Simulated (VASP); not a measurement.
A run of VASP 6.6.1 is set up as follows.

INCAR

```
PREC = Accurate ; ENCUT = 750
EDIFF = 1E-7 ; ISMEAR = 0
SIGMA = 0.1 ; LREAL = F
LASPH = T ; NELM = 200
ALGO = Normal ; ISIF = 3
LWAVE = F ; LCHARG = F
GGA = PE ; IBRION = 2
NSW = 100 ; EDIFFG = -0.01
GGA_COMPAT = F ; NELMIN = 4
LMAXMIX = 6
```

The input KPOINTS:

```
regular mesh
0
Gamma
  8 8 8
```

File POSCAR:

```
LiTbBr3
1.0
    5.2166890533      0.0000000000      0.0000000000
    0.0000000000      5.2166890533      0.0000000000
    0.0000000000      0.0000000000      5.2644949656
Li Tb Br
1 1 3
Direct
    0.5000000000      0.5000000000      0.4688170517
    0.0000000000      0.0000000000      1.1801753060
    0.5000000000      0.0000000000      0.4208860868
    0.5000000000      0.5000000000      0.9468354188
    0.0000000000      0.5000000000      0.4208860868
```

Potentials or basis: VASP PAW PBE potentials, release 64 (Li_sv, Tb_3, Br), 4f in core.

The run is started by

```console
$ cat potpaw_PBE.64/Li_sv/POTCAR potpaw_PBE.64/Tb_3/POTCAR potpaw_PBE.64/Br/POTCAR > POTCAR
$ mpirun -np 1 vasp_std > vasp.out
```

Question: What does it give for the band gap on the k mesh?

Answer: Zero (an odd number of electrons rules out a gap without spin polarisation).

Forces in eV/Å, atoms in the order of the input:
```
Li   0.000  0.000  0.006
Tb   0.000  0.000  0.003
Br   0.000  0.000 -0.001
Br   0.000  0.000 -0.007
Br   0.000  0.000 -0.001
```

Caveat: the relaxation stopped at its first step, so nothing moved; spin-orbit coupling is left out, which moves the levels of the heavy elements; the 4f electrons are frozen in the core, so they carry no moment and show no levels; an odd number of electrons without spin polarisation forces a metal; a magnetic or distorted state may lie lower; the run has no spin polarisation. Spin polarisation is off, so any magnetic state and its effect on volume and gap are missing.

Timing: the PBE cell relaxation behind this (5 atoms in its input) needed 6 min of wall time on one MPI rank of Intel Xeon Platinum 8259CL (Skylake/Cascade Lake). The host was shared, so the time is rough.
